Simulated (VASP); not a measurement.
# SnS (Pnma) in VASP: single point with PBE

Aim: the single point of SnS with PBE.

Everything below comes from runs of VASP 6.6.1. Logs are shortened: lines on timing, memory, paths and dates and some standing lists are left out, and cuts for length are marked.

**1. The cell of the first run**

Symmetry: Pnma, No. 62, orthorhombic system. Conventional cell: a = 11.447 Å, b = 4.022 Å, c = 4.457 Å, α = 90.00°, β = 90.00°, γ = 90.00°. Sn (site symmetry m) has 6 S at 2.66 to 3.47 Å and 2 Sn at 3.62 Å within 3.7 Å. Within 3.5 Å of S (site symmetry m) lie 6 Sn at 2.66 to 3.47 Å.

**2. Single point, PBE**

File INCAR:

```
ALGO = Normal ; EDIFF = 1E-6
ENCUT = 500 ; GGA = PE
GGA_COMPAT = False ; ISIF = 2
ISMEAR = 0 ; LASPH = True
LCHARG = False ; LREAL = False
LWAVE = False ; NBANDS = 50
NELM = 120 ; PREC = Accurate
SIGMA = 0.01
```

File KPOINTS:

```
k-points
0
Gamma
  4 8 6
```

File POSCAR:

```
SnS
1.0
   11.4474432809      0.0000000000      0.0000000000
    0.0000000000      4.0222570959      0.0000000000
    0.0000000000      0.0000000000      4.4565668466
Sn S
4 4
Direct
    0.6215252388      0.2500000000      0.3694951673
    0.3784747612      0.7500000000      0.6305048327
    0.8784747612      0.7500000000      0.8694951673
    0.1215252388      0.2500000000      0.1305048327
    0.3498526910      0.2500000000      0.0226094849
    0.6501473090      0.7500000000      0.9773905151
    0.1501473090      0.7500000000      0.5226094849
    0.8498526910      0.2500000000      0.4773905151
```

Potentials or basis: VASP PAW PBE potentials, release 64 (Sn_d, S).

The run is started by

```console
$ cat potpaw_PBE.64/Sn_d/POTCAR potpaw_PBE.64/S/POTCAR > POTCAR
$ mpirun -np 1 vasp_std > vasp.out
```

OUTCAR:

```text
EDIFF = 1E-6
   ENCUT = 500
   GGA = PE
   ISIF = 2
   ISMEAR = 0
   LASPH = True
   LREAL = False
   NELM = 120
   PREC = Accurate

 ion  position               nearest neighbor table
   1  0.622  0.250  0.369-   8 2.66   6 2.68   6 2.68   2 3.62   2 3.62
   2  0.378  0.750  0.631-   7 2.66   5 2.68   5 2.68   1 3.62   1 3.62
   3  0.878  0.750  0.869-   6 2.66   8 2.68   8 2.68   4 3.62   4 3.62
   4  0.122  0.250  0.131-   5 2.66   7 2.68   7 2.68   3 3.62   3 3.62
   5  0.350  0.250  0.023-   4 2.66   2 2.68   2 2.68
   6  0.650  0.750  0.977-   3 2.66   1 2.68   1 2.68
   7  0.150  0.750  0.523-   2 2.66   4 2.68   4 2.68
   8  0.850  0.250  0.477-   1 2.66   3 2.68   3 2.68

  LATTYP: Found a simple orthorhombic cell.
 ALAT       =     4.0222570959
 B/A-ratio  =     1.1079766261
 C/A-ratio  =     2.8460247587

  Lattice vectors:

 A1 = (   0.0000000000,   4.0222570959,   0.0000000000)
 A2 = (   0.0000000000,   0.0000000000,   4.4565668466)
 A3 = (  11.4474432809,   0.0000000000,   0.0000000000)

Analysis of symmetry for initial positions (statically):
=====================================================================
 Subroutine PRICEL returns:
 Original cell was already a primitive cell.

 Routine SETGRP: Setting up the symmetry group for a
 simple orthorhombic supercell.

 Subroutine GETGRP returns: Found  8 space group operations
 (whereof  2 operations were pure point group operations)
 out of a pool of  8 trial point group operations.

The static configuration has the point symmetry S_2 .
 The point group associated with its full space group is D_2h.

Analysis of symmetry for dynamics (positions and initial velocities):
=====================================================================
 Subroutine PRICEL returns:
 Original cell was already a primitive cell.

 Routine SETGRP: Setting up the symmetry group for a
 simple orthorhombic supercell.

 Subroutine GETGRP returns: Found  8 space group operations
 (whereof  2 operations were pure point group operations)
 out of a pool of  8 trial point group operations.

The dynamic configuration has the point symmetry S_2 .
 The point group associated with its full space group is D_2h.

 Subroutine INISYM returns: Found  8 space group operations
 (whereof  2 operations are pure point group operations),
 and found     1 'primitive' translations

----------------------------------------------------------------------------------------

                                     Primitive cell

  volume of cell :     205.2007

  direct lattice vectors                    reciprocal lattice vectors
    11.447443281  0.000000000  0.000000000     0.087355751  0.000000000  0.000000000
     0.000000000  4.022257096  0.000000000     0.000000000  0.248616629  0.000000000
     0.000000000  0.000000000  4.456566847     0.000000000  0.000000000  0.224387973

  length of vectors
    11.447443281  4.022257096  4.456566847     0.087355751  0.248616629  0.224387973

  position of ions in fractional coordinates (direct lattice)
     0.621525239  0.250000000  0.369495167
     0.378474761  0.750000000  0.630504833
     0.878474761  0.750000000  0.869495167
     0.121525239  0.250000000  0.130504833
     0.349852691  0.250000000  0.022609485
     0.650147309  0.750000000  0.977390515
     0.150147309  0.750000000  0.522609485
     0.849852691  0.250000000  0.477390515

  ion indices of the primitive-cell ions
   primitive index   ion index
                 1           1
                 2           2
                 3           3
                 4           4
                 5           5
                 6           6
                 7           7
                 8           8

----------------------------------------------------------------------------------------

 KPOINTS: k-points

Automatic generation of k-mesh.
 Grid dimensions read from file:
 generate k-points for:    4    8    6

 Generating k-lattice:

  Cartesian coordinates                     Fractional coordinates (reciprocal lattice)
     0.021838938  0.000000000  0.000000000     0.250000000  0.000000000  0.000000000
     0.000000000  0.031077079  0.000000000     0.000000000  0.125000000  0.000000000
     0.000000000  0.000000000  0.037397995     0.000000000  0.000000000  0.166666667

  Length of vectors
     0.021838938  0.031077079  0.037397995

  Shift w.r.t. Gamma in fractional coordinates (k-lattice)
     0.000000000  0.000000000  0.000000000

 Subroutine IBZKPT returns following result:
 ===========================================

 Found     60 irreducible k-points:

 Following reciprocal coordinates:
            Coordinates               Weight
  0.000000  0.000000  0.000000      1.000000
  0.250000  0.000000  0.000000      2.000000
  0.500000  0.000000  0.000000      1.000000
  0.000000  0.125000  0.000000      2.000000
  0.250000  0.125000  0.000000      4.000000
  0.500000  0.125000  0.000000      2.000000
[... 16 lines left out ...]
  0.250000  0.250000  0.166667      8.000000
  0.500000  0.250000  0.166667      4.000000
 [... further k-points ...]
   k-points           NKPTS =     60   k-points in BZ     NKDIM =     60   number of bands    NBANDS=     50
   number of dos      NEDOS =    301   number of ions     NIONS =      8
   total plane-waves  NPLWV =  90720
   dimension x,y,z NGX =    84 NGY =   30 NGZ =   36
   dimension x,y,z NGXF=   168 NGYF=   60 NGZF=   72
   ions per type =               4   4
   NGX,Y,Z   is equivalent  to a cutoff of  12.20, 12.40, 13.43 a.u.
   NGXF,Y,Z  is equivalent  to a cutoff of  24.40, 24.80, 26.86 a.u.
 SYSTEM =  unknown system
   PREC   = accura    normal or accurate (medium, high low for compatibility)
   ISTART =      0    job   : 0-new  1-cont  2-samecut
   ICHARG =      2    charge: 1-file 2-atom 10-const
   ISPIN  =      1    spin polarized calculation?
   LNONCOLLINEAR =      F non collinear calculations
   LSORBIT =      F    spin-orbit coupling
   LASPH  =      T    aspherical Exc in radial PAW
   ENCUT  =  500.0 eV  36.75 Ry    6.06 a.u.  20.87  7.33  8.13*2*pi/ulx,y,z
   NELM   =    120;   NELMIN=  2; NELMDL= -5     # of ELM steps
   EDIFF  = 0.1E-05   stopping-criterion for ELM
   LREAL  =      F    real-space projection
   EDIFFG = 0.1E-04   stopping-criterion for IOM
   NSW    =      0    number of steps for IOM
   IBRION =     -1    ionic relax: 0-MD 1-quasi-New 2-CG
   NFREE  =      0    steps in history (QN), initial steepest desc. (CG)
   ISIF   =      2    stress and relaxation
   ISYM   =      2    0-nonsym 1-usesym 2-fastsym
   POTIM  = 0.5000    time-step for ionic-motion
   TEBEG  =    0.0;   TEEND  =   0.0 temperature during run
   PSTRESS=    0.0 pullay stress
   NELECT =      80.0000    total number of electrons
   NUPDOWN=      -1.0000    fix difference up-down
   EMIN   =  10.00;   EMAX   =-10.00  energy-range for DOS
   EFERMI =   0.00;   METHOD = LEGACY
   ISMEAR =     0;   SIGMA  =   0.01  broadening in eV -4-tet -1-fermi 0-gaus
   EFERMI_NEDOS =   21; number of points for ismear=-14 and -15
   IALGO  =     38    algorithm
   IMIX   =      4    mixing-type and parameters
     AMIX     =   0.40;   BMIX     =  1.00
     AMIX_MAG =   1.60;   BMIX_MAG =  1.00
  volume/ion in A,a.u.               =      25.65       173.10
  Fermi-wavevector in a.u.,A,eV,Ry     =   1.195947  2.260012 19.460264  1.430289
  Thomas-Fermi vector in A             =   2.331900
   LORBIT       =      0    0 simple, 1 ext, 2 COOP (PROOUT), +10 PAW based schemes
   GGA     = PE    functional components
   LHFCALC =     F    Hartree Fock is set to
   AEXX    =    0.0000 exact exchange contribution
   IVDW    =     0    specifies the selected vdW correction
   LEPSILON=     F    determine dielectric tensor
   LRPA    =     F    only Hartree local field effects (RPA)
 non-spin polarized calculation
 Gauss-broadening in eV      SIGMA  =   0.01
  energy-cutoff  :      500.00
  volume of cell :      205.20
 maximum number of plane-waves:      5248
 NGX is ok and might be reduce to    84

 number of electron      80.0000028 magnetization

 Free energy of the ion-electron system (eV)
  ---------------------------------------------------
  ext. energy  EPLUGINS =         0.00000000
  ---------------------------------------------------
  free energy    TOTEN  =       -35.46191368 eV

  energy without entropy =      -35.46191368  energy(sigma->0) =      -35.46191368

 E-fermi :   5.5001     XC(G=0):  -9.5577

 val. band max:        5.3771309651   @ k =   0.5000   0.0000   0.5000
 cond. band min:       6.4251433238   @ k =   0.0000   0.3750   0.0000
 fundamental gap:      1.0480123587
 Fermi energy:         5.5001470673

 k-point     1 :       0.0000    0.0000    0.0000
  band No.  band energies     occupation
      1     -15.7149      2.00000
      2     -15.7052      2.00000
      3     -15.6982      2.00000
      4     -15.6941      2.00000
      5     -15.6904      2.00000
      6     -15.6870      2.00000
[... 42 lines left out ...]
     49      10.4779      0.00000
     50      10.8029      0.00000

 k-point     2 :       0.2500    0.0000    0.0000
  band No.  band energies     occupation
      1     -15.7137      2.00000
      2     -15.7070      2.00000
      3     -15.6974      2.00000
      4     -15.6946      2.00000
      5     -15.6901      2.00000
      6     -15.6881      2.00000
[... 42 lines left out ...]
     49      10.5580      0.00000
     50      10.7543      0.00000

 k-point     3 :       0.5000    0.0000    0.0000
  band No.  band energies     occupation
      1     -15.7106      2.00000
      2     -15.7106      2.00000
      3     -15.6959      2.00000
      4     -15.6959      2.00000
      5     -15.6893      2.00000
      6     -15.6893      2.00000
[... 42 lines left out ...]
     49      10.3563      0.00000
     50      10.3563      0.00000

 k-point     4 :       0.0000    0.1250    0.0000
  band No.  band energies     occupation
      1     -15.7110      2.00000
      2     -15.7027      2.00000
      3     -15.6945      2.00000
      4     -15.6925      2.00000
      5     -15.6911      2.00000
      6     -15.6894      2.00000
[... 999 lines left out ...]
 k-point    23 :       0.2500    0.2500    0.1667
  band No.  band energies     occupation
      1     -15.7044      2.00000
      2     -15.7014      2.00000
      3     -15.6985      2.00000
      4     -15.6971      2.00000
      5     -15.6886      2.00000
      6     -15.6873      2.00000
[... 42 lines left out ...]
     49       9.7486      0.00000
     50      10.2052      0.00000

 k-point    24 :       0.5000    0.2500    0.1667
  band No.  band energies     occupation
      1     -15.7031      2.00000
      2     -15.7031      2.00000
      3     -15.6977      2.00000
      4     -15.6977      2.00000
      5     -15.6881      2.00000
      6     -15.6881      2.00000
[... 42 lines left out ...]
     49       9.9226      0.00000
     50       9.9227      0.00000

 [... further k-points ...]

------------------------ aborting loop because EDIFF is reached ----------------------------------------

  FORCE on cell =-STRESS in cart. coord.  units (eV):
  Direction    XX          YY          ZZ          XY          YZ          ZX
  --------------------------------------------------------------------------------------
  -------------------------------------------------------------------------------------
  Total       -0.1047550     -0.0655947     -0.0320305      0.0000000     -0.0000000      0.0000000
  in kB       -0.8179117     -0.5121536     -0.2500898      0.0000000     -0.0000000      0.0000000
  external PRESSURE =      -0.5267184 kB  Pullay stress =       0.0000000 kB

 VOLUME and BASIS-vectors are now :
 -----------------------------------------------------------------------------
  energy-cutoff  :      500.00
  volume of cell :      205.20
      direct lattice vectors                 reciprocal lattice vectors
    11.447443281  0.000000000  0.000000000     0.087355751  0.000000000  0.000000000
     0.000000000  4.022257096  0.000000000     0.000000000  0.248616629  0.000000000
     0.000000000  0.000000000  4.456566847     0.000000000  0.000000000  0.224387973

 POSITION                                       TOTAL-FORCE (eV/Angst)
 -----------------------------------------------------------------------------------
      7.11487      1.00556      1.64668        -0.001472      0.000000      0.008935
      4.33257      3.01669      2.80989         0.001472     -0.000000     -0.008935
     10.05629      3.01669      3.87496         0.001472      0.000000      0.008935
      1.39115      1.00556      0.58160        -0.001472     -0.000000     -0.008935
      4.00492      1.00556      0.10076        -0.000737     -0.000000      0.007848
      7.44252      3.01669      4.35581         0.000737     -0.000000     -0.007848
      1.71880      3.01669      2.32904         0.000737      0.000000      0.007848
      9.72864      1.00556      2.12752        -0.000737     -0.000000     -0.007848
 -----------------------------------------------------------------------------------
    total drift:                                0.000000      0.000000     -0.000000

  FREE ENERGIE OF THE ION-ELECTRON SYSTEM (eV)
  ---------------------------------------------------
  free  energy   TOTEN  =       -35.4619136768 eV

  energy  without entropy=      -35.4619136768  energy(sigma->0) =      -35.46191368
```

It took 15 min on 1 thread of Intel Xeon 8259CL, shared host; peak memory 0.55 GiB.

Results:

* Free energy: -35.4619 eV
* Pressure: -0.1 GPa
* Largest force: 0.009 eV/Å
* Band gap on the k mesh: 1.05 eV (least direct gap 1.33 eV)

Forces on the atoms (eV/Å):
```
Sn  -0.001  0.000  0.009
Sn   0.001  0.000 -0.009
Sn   0.001  0.000  0.009
Sn  -0.001  0.000 -0.009
S   -0.001  0.000  0.008
S    0.001  0.000 -0.008
S    0.001  0.000  0.008
S   -0.001  0.000 -0.008
```

Caveat: spin-orbit coupling is left out, which moves the levels of the heavy elements.
